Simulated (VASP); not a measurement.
Input of a VASP 6.6.1 run:

The input INCAR:

```
SYSTEM = GaAs
PREC     = Accurate       ! precision mode
ENCUT    = 400            ! plane-wave cutoff, eV
EDIFF    = 1E-6           ! SCF threshold, eV
ISMEAR   = 0              ! smearing method
SIGMA    = 0.02           ! smearing width, eV
LREAL    = .False.        ! projectors in reciprocal space
LASPH    = .True.         ! aspherical terms in the spheres
NELM     = 120            ! most SCF steps
ALGO     = Normal         ! electronic algorithm
ISIF     = 2              ! what is computed and relaxed
LWAVE    = .False.        ! write WAVECAR
LCHARG   = .False.        ! write CHGCAR
LDIPOL   = .True.       
IDIPOL   = 3            
DIPOL    = 0.5 0.5 0.500
GGA      = PE             ! functional
IVDW     = 12             ! dispersion correction
NBANDS   = 16             ! bands
GGA_COMPAT= .False.      
NELMDL   = -8
```

The input KPOINTS:

```
Automatic mesh
0
Gamma
  9 9 1
  0 0 0
```

The input POSCAR:

```
GaAs
1.0
    4.0960000000      0.0000000000      0.0000000000
   -2.0480000000      3.5472400539      0.0000000000
    0.0000000000      0.0000000000     28.0000000000
Ga As
1 1
Direct
    0.3333333333      0.6666666667      0.5178571429
    0.6666666667      0.3333333333      0.4821428571
```

Potentials or basis: VASP PAW PBE potentials, release 64 (Ga_d, As).

Command:

```sh
$ cat potpaw_PBE.64/Ga_d/POTCAR potpaw_PBE.64/As/POTCAR > POTCAR
$ mpirun -np 1 vasp_std > vasp.out
```

Problem. Estimate the band gap on the k mesh.

Solution. 0.54 eV (least direct gap 0.98 eV).

Problem. Estimate the dispersion energy per atom.

Solution. -0.126 eV.

Problem. Estimate the largest force.

Solution. 1.684 eV/Å.

Forces in eV/Å, atoms in the order of the input:
```
Ga   0.000  0.000 -1.684
As   0.000  0.000  1.684
```

Caveat: semilocal functionals underestimate gaps, and a narrow one can read as zero.

Time and hardware: the PBE+D3(BJ) single point behind this (2 atoms in its input) took 3.1 min of wall time on one MPI rank of Intel Xeon (Emerald Rapids). The host was shared with other jobs, which can slow a run.
